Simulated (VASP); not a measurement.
# Mo (Im-3m) in VASP: single point with PBEsol

Aim: the single point of Mo with PBEsol.

Everything below comes from runs of VASP 6.6.1. Logs are shortened: lines on timing, memory, paths and dates and some standing lists are left out, and cuts for length are marked.

## 1. The cell of the first run

It takes space group Im-3m (No. 229, cubic). Conventional cell: a = 3.129 Å, b = 3.129 Å, c = 3.129 Å, α = 90.00°, β = 90.00°, γ = 90.00°. Mo (site symmetry m-3m) has 14 Mo at 2.71 to 3.13 Å within 3.6 Å.

## 2. Single point, PBEsol

INCAR reads:

```
PREC     = Accurate       # precision mode
ENCUT    = 500            # plane-wave cutoff, eV
EDIFF    = 1E-6           # SCF threshold, eV
ISMEAR   = 0              # smearing method
SIGMA    = 0.1            # smearing width, eV
LREAL    = False          # projectors in reciprocal space
LASPH    = True           # aspherical terms in the spheres
NELM     = 120            # most SCF steps
ALGO     = Normal         # electronic algorithm
ISIF     = 2              # what is computed and relaxed
LWAVE    = False          # write WAVECAR
LCHARG   = False          # write CHGCAR
GGA      = PS             # functional
NBANDS   = 13             # bands
GGA_COMPAT= False
```

KPOINTS reads:

```
Automatic mesh
0
Gamma
  18 18 18
```

POSCAR reads:

```
Mo
1.0
   -1.5647222838      1.5647222838      1.5647222838
    1.5647222838     -1.5647222838      1.5647222838
    1.5647222838      1.5647222838     -1.5647222838
Mo
1
Direct
    0.0000000000      0.0000000000      0.0000000000
```

Potentials or basis: VASP PAW PBE potentials, release 64 (Mo_sv).

The run is started by

```bash
cat potpaw_PBE.64/Mo_sv/POTCAR > POTCAR
mpirun -np 1 vasp_std > vasp.out
```

OUTCAR:

```text
PREC = Accurate
   ENCUT = 500
   EDIFF = 1E-6
   ISMEAR = 0
   LREAL = False
   LASPH = True
   NELM = 120
   ISIF = 2
   GGA = PS

 ion  position               nearest neighbor table
   1  0.000  0.000  0.000-

  LATTYP: Found a body centered cubic cell.
 ALAT       =     3.1294445676

  Lattice vectors:

 A1 = (  -1.5647222838,   1.5647222838,   1.5647222838)
 A2 = (   1.5647222838,  -1.5647222838,   1.5647222838)
 A3 = (   1.5647222838,   1.5647222838,  -1.5647222838)

Analysis of symmetry for initial positions (statically):
=====================================================================
 Subroutine PRICEL returns:
 Original cell was already a primitive cell.

 Routine SETGRP: Setting up the symmetry group for a
 body centered cubic supercell.

 Subroutine GETGRP returns: Found 48 space group operations
 (whereof 48 operations were pure point group operations)
 out of a pool of 48 trial point group operations.

The static configuration has the point symmetry O_h .

Analysis of symmetry for dynamics (positions and initial velocities):
=====================================================================
 Subroutine PRICEL returns:
 Original cell was already a primitive cell.

 Routine SETGRP: Setting up the symmetry group for a
 body centered cubic supercell.

 Subroutine GETGRP returns: Found 48 space group operations
 (whereof 48 operations were pure point group operations)
 out of a pool of 48 trial point group operations.

The dynamic configuration has the point symmetry O_h .

 Subroutine INISYM returns: Found 48 space group operations
 (whereof 48 operations are pure point group operations),
 and found     1 'primitive' translations

----------------------------------------------------------------------------------------

                                     Primitive cell

  volume of cell :      15.3240

  direct lattice vectors                    reciprocal lattice vectors
    -1.564722284  1.564722284  1.564722284     0.000000000  0.319545523  0.319545523
     1.564722284 -1.564722284  1.564722284     0.319545523  0.000000000  0.319545523
     1.564722284  1.564722284 -1.564722284     0.319545523  0.319545523  0.000000000

  length of vectors
     2.710178495  2.710178495  2.710178495     0.451905612  0.451905612  0.451905612

  position of ions in fractional coordinates (direct lattice)
     0.000000000  0.000000000  0.000000000

  ion indices of the primitive-cell ions
   primitive index   ion index
                 1           1

----------------------------------------------------------------------------------------

 KPOINTS: Automatic mesh

Automatic generation of k-mesh.
 Grid dimensions read from file:
 generate k-points for:   18   18   18

 Generating k-lattice:

  Cartesian coordinates                     Fractional coordinates (reciprocal lattice)
     0.000000000  0.017752529  0.017752529     0.055555556  0.000000000  0.000000000
     0.017752529  0.000000000  0.017752529     0.000000000  0.055555556  0.000000000
     0.017752529  0.017752529  0.000000000     0.000000000  0.000000000  0.055555556

  Length of vectors
     0.025105867  0.025105867  0.025105867

  Shift w.r.t. Gamma in fractional coordinates (k-lattice)
     0.000000000  0.000000000  0.000000000

 Subroutine IBZKPT returns following result:
 ===========================================

 Found    195 irreducible k-points:

 Following reciprocal coordinates:
            Coordinates               Weight
  0.000000  0.000000  0.000000      1.000000
  0.055556  0.000000  0.000000     12.000000
  0.111111  0.000000  0.000000     12.000000
  0.166667  0.000000  0.000000     12.000000
  0.222222  0.000000  0.000000     12.000000
  0.277778  0.000000  0.000000     12.000000
[... 16 lines left out ...]
  0.333333  0.111111  0.000000     48.000000
  0.388889  0.111111  0.000000     48.000000
 [... further k-points ...]
   k-points           NKPTS =    195   k-points in BZ     NKDIM =    195   number of bands    NBANDS=     13
   number of dos      NEDOS =    301   number of ions     NIONS =      1
   total plane-waves  NPLWV =   8000
   dimension x,y,z NGX =    20 NGY =   20 NGZ =   20
   dimension x,y,z NGXF=    40 NGYF=   40 NGZF=   40
   ions per type =               1
   NGX,Y,Z   is equivalent  to a cutoff of  12.27, 12.27, 12.27 a.u.
   NGXF,Y,Z  is equivalent  to a cutoff of  24.54, 24.54, 24.54 a.u.
 SYSTEM =  unknown system
   PREC   = accura    normal or accurate (medium, high low for compatibility)
   ISTART =      0    job   : 0-new  1-cont  2-samecut
   ICHARG =      2    charge: 1-file 2-atom 10-const
   ISPIN  =      1    spin polarized calculation?
   LNONCOLLINEAR =      F non collinear calculations
   LSORBIT =      F    spin-orbit coupling
   LASPH  =      T    aspherical Exc in radial PAW
   ENCUT  =  500.0 eV  36.75 Ry    6.06 a.u.   4.94  4.94  4.94*2*pi/ulx,y,z
   NELM   =    120;   NELMIN=  2; NELMDL= -5     # of ELM steps
   EDIFF  = 0.1E-05   stopping-criterion for ELM
   LREAL  =      F    real-space projection
   EDIFFG = 0.1E-04   stopping-criterion for IOM
   NSW    =      0    number of steps for IOM
   IBRION =     -1    ionic relax: 0-MD 1-quasi-New 2-CG
   NFREE  =      0    steps in history (QN), initial steepest desc. (CG)
   ISIF   =      2    stress and relaxation
   ISYM   =      2    0-nonsym 1-usesym 2-fastsym
   POTIM  = 0.5000    time-step for ionic-motion
   TEBEG  =    0.0;   TEEND  =   0.0 temperature during run
   PSTRESS=    0.0 pullay stress
   NELECT =      14.0000    total number of electrons
   NUPDOWN=      -1.0000    fix difference up-down
   EMIN   =  10.00;   EMAX   =-10.00  energy-range for DOS
   EFERMI =   0.00;   METHOD = LEGACY
   ISMEAR =     0;   SIGMA  =   0.10  broadening in eV -4-tet -1-fermi 0-gaus
   EFERMI_NEDOS =   21; number of points for ismear=-14 and -15
   IALGO  =     38    algorithm
   IMIX   =      4    mixing-type and parameters
     AMIX     =   0.40;   BMIX     =  1.00
     AMIX_MAG =   1.60;   BMIX_MAG =  1.00
  volume/ion in A,a.u.               =      15.32       103.41
  Fermi-wavevector in a.u.,A,eV,Ry     =   1.588523  3.001874 34.333025  2.523406
  Thomas-Fermi vector in A             =   2.687514
   LORBIT       =      0    0 simple, 1 ext, 2 COOP (PROOUT), +10 PAW based schemes
   GGA     = PS    functional components
   LHFCALC =     F    Hartree Fock is set to
   AEXX    =    0.0000 exact exchange contribution
   IVDW    =     0    specifies the selected vdW correction
   LEPSILON=     F    determine dielectric tensor
   LRPA    =     F    only Hartree local field effects (RPA)
 non-spin polarized calculation
 Gauss-broadening in eV      SIGMA  =   0.10
  energy-cutoff  :      500.00
  volume of cell :       15.32
 maximum number of plane-waves:       402
   NGX =  9   NGY =  9   NGZ =  9

 number of electron      13.9999998 magnetization

 Free energy of the ion-electron system (eV)
  ---------------------------------------------------
  ext. energy  EPLUGINS =         0.00000000
  ---------------------------------------------------
  free energy    TOTEN  =       -11.77797451 eV

  energy without entropy =      -11.77566004  energy(sigma->0) =      -11.77681727

 E-fermi :  12.8065     XC(G=0): -13.6413

 val. band max:       12.8051700457   @ k =  -0.3889   0.4444   0.2778
 cond. band min:      12.8108147737   @ k =   0.3889   0.1111   0.0000
 fundamental gap:      0.0056447280
 Fermi energy:        12.8065460053

 k-point     1 :       0.0000    0.0000    0.0000
  band No.  band energies     occupation
      1     -48.4096      2.00000
      2     -21.6491      2.00000
      3     -21.6491      2.00000
      4     -21.6491      2.00000
      5       5.4369      2.00000
      6      11.3817      2.00000
      7      11.3817      2.00000
      8      11.3817      2.00000
      9      14.4709      0.00000
     10      14.4709      0.00000
     11      27.6242      0.00000
     12      27.6242      0.00000
     13      27.6242      0.00000

 k-point     2 :       0.0556    0.0000    0.0000
  band No.  band energies     occupation
      1     -48.4011      2.00000
      2     -21.6978      2.00000
      3     -21.6640      2.00000
      4     -21.6495      2.00000
      5       5.5777      2.00000
      6      11.3012      2.00000
      7      11.3687      2.00000
      8      11.5140      2.00000
      9      14.3496      0.00000
     10      14.4726      0.00000
     11      27.7327      0.00000
     12      27.8616      0.00000
     13      27.9138      0.00000

 k-point     3 :       0.1111    0.0000    0.0000
  band No.  band energies     occupation
      1     -48.3765      2.00000
      2     -21.8367      2.00000
      3     -21.7068      2.00000
      4     -21.6506      2.00000
      5       5.9788      2.00000
      6      11.0777      2.00000
      7      11.3113      2.00000
      8      11.9055      2.00000
      9      14.0838      0.00000
     10      14.4834      0.00000
     11      27.9952      0.00000
     12      28.5535      0.00000
     13      28.6387      0.00000
[... 305 lines left out ...]
 k-point    23 :       0.3333    0.1111    0.0000
  band No.  band energies     occupation
      1     -48.1446      2.00000
      2     -22.9538      2.00000
      3     -22.1187      2.00000
      4     -21.7255      2.00000
      5       7.8865      2.00000
      6       9.5741      2.00000
      7      12.1654      2.00000
      8      14.2628      0.00000
      9      15.2997      0.00000
     10      17.4496      0.00000
     11      25.6288      0.00000
     12      26.4129      0.00000
     13      30.9508      0.00000

 k-point    24 :       0.3889    0.1111    0.0000
  band No.  band energies     occupation
      1     -48.1205      2.00000
      2     -23.0579      2.00000
      3     -22.1684      2.00000
      4     -21.7277      2.00000
      5       7.7407      2.00000
      6       9.4439      2.00000
      7      12.8108      0.95186
      8      14.3871      0.00000
      9      15.5650      0.00000
     10      18.3524      0.00000
     11      24.7500      0.00000
     12      25.6532      0.00000
     13      30.0105      0.00000

 [... further k-points ...]

------------------------ aborting loop because EDIFF is reached ----------------------------------------

  FORCE on cell =-STRESS in cart. coord.  units (eV):
  Direction    XX          YY          ZZ          XY          YZ          ZX
  --------------------------------------------------------------------------------------
  -------------------------------------------------------------------------------------
  Total        0.0521196      0.0521196      0.0521196      0.0000000     -0.0000000      0.0000000
  in kB        5.4492929      5.4492929      5.4492929      0.0000000     -0.0000000      0.0000000
  external PRESSURE =       5.4492929 kB  Pullay stress =       0.0000000 kB

 VOLUME and BASIS-vectors are now :
 -----------------------------------------------------------------------------
  energy-cutoff  :      500.00
  volume of cell :       15.32
      direct lattice vectors                 reciprocal lattice vectors
    -1.564722284  1.564722284  1.564722284     0.000000000  0.319545523  0.319545523
     1.564722284 -1.564722284  1.564722284     0.319545523  0.000000000  0.319545523
     1.564722284  1.564722284 -1.564722284     0.319545523  0.319545523  0.000000000

 POSITION                                       TOTAL-FORCE (eV/Angst)
 -----------------------------------------------------------------------------------
      0.00000      0.00000      0.00000        -0.000000      0.000000      0.000000
 -----------------------------------------------------------------------------------
    total drift:                                0.000000     -0.000000      0.000000

  FREE ENERGIE OF THE ION-ELECTRON SYSTEM (eV)
  ---------------------------------------------------
  free  energy   TOTEN  =       -11.7779745085 eV

  energy  without entropy=      -11.7756600405  energy(sigma->0) =      -11.77681727
```

Wall time 23 s (1 thread of Intel Xeon 8481C, shared host); peak memory 0.15 GiB.

What came out:

```yaml
Free_energy: -11.7780 eV
Pressure: 0.5 GPa
Band_gap_on_the_k_mesh: zero (bands 7 and 8 overlap by 5.53 eV)
```

Levels at points of the mesh, in eV from the Fermi level:
```tsv
k point	band 5	band 6	band 7	band 8	band 9	band 10
(0.00, 0.00, 0.00)	-7.37	-1.42	-1.42	-1.42	1.66	1.66
(0.50, 0.00, 0.00)	-5.49	-3.53	1.66	1.71	2.36	4.90
(0.50, 0.50, 0.50)	-5.64	-5.64	4.11	4.11	4.11	9.16
```

Caveat: the PAW data sets were made with another functional, which shifts forces and pressure a little.
